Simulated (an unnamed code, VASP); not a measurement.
## Ca in VASP and in the unnamed code

POSCAR

```
Ca
1.0
   -2.1280000000      2.1280000000      2.2960000000
    2.1280000000     -2.1280000000      2.2960000000
    2.1280000000      2.1280000000     -2.2960000000
Ca
1
Direct
    0.0000000000      0.0000000000      0.0000000000
```

Contents of INCAR.step1:

```
ALGO = Normal
EDIFF = 1E-5
ENCUT = 550
GGA = PE
GGA_COMPAT = False
ISMEAR = 0
LASPH = True
LCHARG = False
LREAL = False
LWAVE = True
NBANDS = 11
NELM = 120
PREC = Accurate
SIGMA = 0.15
```

INCAR.step2

```
ALGO = Normal
EDIFF = 1E-6
ENCUT = 550
GGA_COMPAT = False
ISIF = 2
ISMEAR = 0
ISTART = 1
LASPH = True
LCHARG = True
LELF = True
LMIXTAU = True
LREAL = False
LVHAR = True
LWAVE = False
METAGGA = R2SCAN
NBANDS = 11
NELM = 120
PREC = Accurate
SIGMA = 0.15
```

KPOINTS

```
k-points
0
Gamma
  16 16 16
```

Input for the unnamed code:

```yaml
crystal:
  lattice:
    - [-2.128, 2.128, 2.296]
    - [2.128, -2.128, 2.296]
    - [2.128, 2.128, -2.296]
  atoms:
    - { symbol: Ca, position: [0.0, 0.0, 0.0] }
basis:
  ecutwfc: 500
kpoints:
  mp_grid: { grid: [16, 16, 16] }
hamiltonian:
  xc: r2scan
scf:
  occupations: { method: gaussian, width: 0.15 }
output:
  forces: true
  stress: true
  eigenvalues: true
```

Change from the starting cell: strain -0.050 along x and y, +0.025 along z, atoms carried along.

Alike in both runs: task single point; functional r2SCAN; k mesh 16 × 16 × 16; occupations gaussian, width 0.15 eV; no spin polarisation.

|  | VASP | unnamed code |
| --- | --- | --- |
| version | VASP 6.6.1 | unnamed code |
| potentials or method | VASP PAW PBE potentials, release 64 (Ca_sv) | scalar-relativistic, plane waves, PAW |
| plane-wave cutoff (eV) | 550 | 500 |
| valence electrons in the cell | 10 | 10 |

```csv
,VASP,unnamed code,unnamed code less VASP
gap on the k mesh at the Fermi level (eV),none,none,-
pressure (GPa),0.8,0.7,-0.06
"traceless stress, the component that is largest in VASP (GPa)",0.15,0.15,-0.001
```

VASP's potentials were made for PBE, not for r2SCAN. A gap of «none» marks a metal or a gap that the smearing closes.

Cost of the runs:

- unnamed code: 17 s of wall time on 1 thread of an Arm Neoverse V1, started by `dft run input.yaml --threads 1 --pin off --max-ram 2560MiB --backend cpu --events-out ev --progress --plain --runs-dir out`.

Each run was timed once on a host shared with other jobs, which can slow it. A time includes anything else that the run computed. The unnamed code was a development build. These times show the scale of the cost.
